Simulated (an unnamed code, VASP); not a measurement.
## One calculation of ZnO, two programs

```
Zn O
1.0
    -3.13504    3.13504    3.13504
     3.13504   -3.13504    3.13504
     3.13504    3.13504   -3.13504
Zn O
4 4
Direct
  0.32953 0.32953 0.32953
  0.00000 0.00000 0.67047
  0.00000 0.67047 0.00000
  0.67047 0.00000 0.00000
  0.67626 0.67626 0.67626
  0.00000 0.00000 0.32374
  0.00000 0.32374 0.00000
  0.32374 0.00000 0.00000
```

Alike in both runs: task relaxation of cell and atoms; functional PBE; k mesh 6 × 6 × 6; occupations gaussian, width 0.02 eV; no spin polarisation.

```csv
,VASP,unnamed code
version,VASP 6.6.1,unnamed code
potentials or method,"VASP PAW PBE potentials, release 64 (Zn, O)","scalar-relativistic, plane waves, PAW"
plane-wave cutoff (eV),600,420
valence electrons in the cell,72,72
```

```csv
,VASP,unnamed code,unnamed code less VASP
"gap on the k mesh at the Fermi level, each at its own relaxed structure (eV)",1.32,1.34,+0.018
relaxed volume (Å³/atom),15.51,15.41,-0.100
relaxed length of the cell vector where the two differ most in proportion (Å),5.442,5.430,-0.0118
```

Run times:

|  | VASP | unnamed code |
| --- | --- | --- |
| wall time | not given | 18 s |
| run on | 1 core | 1 thread |
| processor | AMD EPYC 9R45 (Zen 5) | Arm Neoverse V2 |
| launch command | `mpirun -np 1 vasp_std > vasp.out` | `dft run input.yaml --threads 1 --pin off --max-ram 2560MiB --backend cpu --events-out ev --progress --plain --runs-dir out` |

Each time is that of a single run on a shared host, so it is rough. The unnamed code's time covers its whole relaxation, of 2 steps. The unnamed code was a development build. These times show the scale of the cost.
